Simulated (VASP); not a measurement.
B:

```
B
1.0
     1.69695   -2.07372    0.00000
     1.69695    2.07372    0.00000
     0.00000    0.00000    5.12289
B
6
Direct
  0.20790 0.79210 0.66773
  0.79210 0.20790 0.66773
  0.79210 0.20790 0.33227
  0.20790 0.79210 0.33227
  0.29220 0.70780 0.00000
  0.70780 0.29220 0.00000
```

The cell was generated, and may not be a known phase.

| Quantity | Value |
| --- | --- |
| Program | VASP 6.6.1 |
| Task | relaxation of cell and atoms |
| Functional | PBE |
| Potentials or basis | VASP PAW PBE potentials, release 64 (B) |
| Cutoff | 600 eV |
| k mesh | 6 × 6 × 4 |
| Occupations | gaussian, width 0.1 eV |
| Spin | no spin polarisation |

At the start: pressure 47.5 GPa; volume 6.01 Å³/atom.

Question: How do energy, volume and symmetry change on relaxing?

Answer: Over 45 steps the energy falls by 637.4 meV/atom and the volume is 7.15 Å³/atom (+19.0 %); space group Cmmm (No. 65, to 0.1 Å) before and after.

Step by step:
```tsv
step	energy change (eV)	largest force (eV/Å)	pressure (GPa)	volume (Å³)
1	0.0000	0.8159	47.47	36.05
3	-0.9263	0.4206	-0.29	42.76
5	-1.5255	1.3751	-2.88	44.16
7	-2.4276	2.8916	-8.56	45.68
9	-2.4702	2.7901	-11.92	46.06
11	-2.5371	2.7213	-10.98	45.85
13	-2.9183	1.6514	-11.45	45.08
15	-3.1778	1.9977	1.66	42.06
17	-3.3078	0.5905	-3.38	42.78
19	-3.3628	1.0523	3.20	41.62
21	-3.4229	1.4071	6.25	41.00
23	-3.2742	3.3354	28.23	38.27
25	-3.6193	1.8053	13.99	39.78
27	-3.6613	0.9960	13.74	39.85
29	-3.7682	0.0498	4.85	41.21
31	-3.7862	0.1288	1.50	41.88
33	-3.7999	0.2990	0.15	42.44
35	-3.8058	0.1643	-0.31	42.67
37	-3.8148	0.1815	0.63	42.83
39	-3.8180	0.1484	0.22	42.89
41	-3.8221	0.0916	-0.25	42.99
43	-3.8243	0.0429	0.00	42.93
45	-3.8245	0.0095	0.12	42.92
```

Final structure:
```xyz
6
Lattice="1.4375 -2.7366 0.0000 1.4375 2.7366 0.0000 0.0000 0.0000 5.4554" Properties=species:S:1:pos:R:3 pbc="T T T"
B     1.4375    1.8860    3.8423
B     1.4375   -1.8860    3.8423
B     1.4375   -1.8860    1.6131
B     1.4375    1.8860    1.6131
B     1.4375    0.8387    5.4554
B     1.4375   -0.8387    5.4554
```

Caveat: the k points lie up to 0.41 Å⁻¹ apart in the final cell, too coarse for converged energies and pressures of a metal; the volume moved by over 15 % at a fixed basis, so the end points are rough.

Run time: the PBE cell relaxation behind this (6 atoms in its input) took 5.6 min of wall time on one MPI rank of Intel Xeon Platinum 8488C (Sapphire Rapids). The command was `mpirun -np 1 vasp_std > vasp.out`. The host was shared with other jobs, which can slow a run.
